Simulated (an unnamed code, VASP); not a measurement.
## Two plane-wave programs on Mo2C3

Contents of INCAR:

```
SYSTEM = Mo2C3
PREC = Accurate
ENCUT = 600
EDIFF = 1E-6
ISMEAR = 0
SIGMA = 0.1
LREAL = .False.
LASPH = .True.
NELM = 60
ALGO = Normal
ISIF = 3
LWAVE = .False.
LCHARG = .False.
GGA = PE
IBRION = 2
NSW = 90
EDIFFG = -0.04
```

The input KPOINTS:

```
regular mesh
0
Gamma
  4 4 4
  0 0 0
```

Contents of POSCAR:

```
Mo2C3
1.0
    5.3287013600      0.0000000000      0.0000000000
    0.0000000000      5.3287013600      0.0000000000
    0.0000000000      0.0000000000      5.3287013600
Mo C
2 3
Direct
    0.5000000000      0.5000000000      0.5000000000
    0.0000000000      0.0000000000      0.0000000000
    0.5000000000      0.0000000000      0.0000000000
    0.0000000000      0.5000000000      0.0000000000
    0.0000000000      0.0000000000      0.5000000000
```

Input for the unnamed code:

```yaml
crystal:
  lattice:
    - [5.32870136, 0.0, 0.0]
    - [0.0, 5.32870136, 0.0]
    - [0.0, 0.0, 5.32870136]
  atoms:
    - { symbol: Mo, position: [0.5, 0.5, 0.5] }
    - { symbol: Mo, position: [0.0, 0.0, 0.0] }
    - { symbol: C, position: [0.5, 0.0, 0.0] }
    - { symbol: C, position: [0.0, 0.5, 0.0] }
    - { symbol: C, position: [0.0, 0.0, 0.5] }
basis:
  ecutwfc: 420
kpoints:
  mp_grid: { grid: [4, 4, 4] }
hamiltonian:
  xc: pbe
scf:
  occupations: { method: gaussian, width: 0.1 }
  lower_state_search: "off"
output:
  forces: true
  stress: true
  eigenvalues: true
relax:
  adjacent_minimum: "off"
  f_tol: 0.04
  max_steps: 70
  cell: { stress_tol: 0.4 }
```

Alike in both runs: task relaxation of cell and atoms; functional PBE; k mesh 4 × 4 × 4; occupations gaussian, width 0.1 eV; no spin polarisation.

```csv
,VASP,unnamed code
version,VASP 6.6.1,unnamed code
potentials or method,"VASP PAW PBE potentials, release 64 (Mo_sv, C), cutoff 600 eV","scalar-relativistic, plane waves, PAW"
valence electrons in the cell,40,40
```

|  | VASP | unnamed code | unnamed code less VASP |
| --- | --- | --- | --- |
| gap on the k mesh at the Fermi level, each at its own relaxed structure (eV) | none | none | - |
| relaxed volume (Å³/atom) | 12.38 | 12.38 | +0.001 |
| relaxed length of the cell vector where the two differ most in proportion (Å) | 3.956 | 3.956 | +0.0001 |

A gap of «none» marks a metal or a gap that the smearing closes.

Noted on VASP's run: the volume moved by over 15 %.

Run times:

|  | unnamed code | VASP |
| --- | --- | --- |
| wall time | 21 s | not given |
| run on | 1 thread | 1 core |
| processor | Arm Neoverse V1 | Intel Xeon 8259CL |
| launch command | `dft run input.yaml --threads 1 --pin off --max-ram 2560MiB --backend cpu --events-out ev --progress --plain --runs-dir out` | `mpirun -np 1 vasp_std > vasp.out` |

Each run was timed once on a shared host, so it is rough. The unnamed code's time covers its whole relaxation, of 9 steps. The unnamed code was a development build.
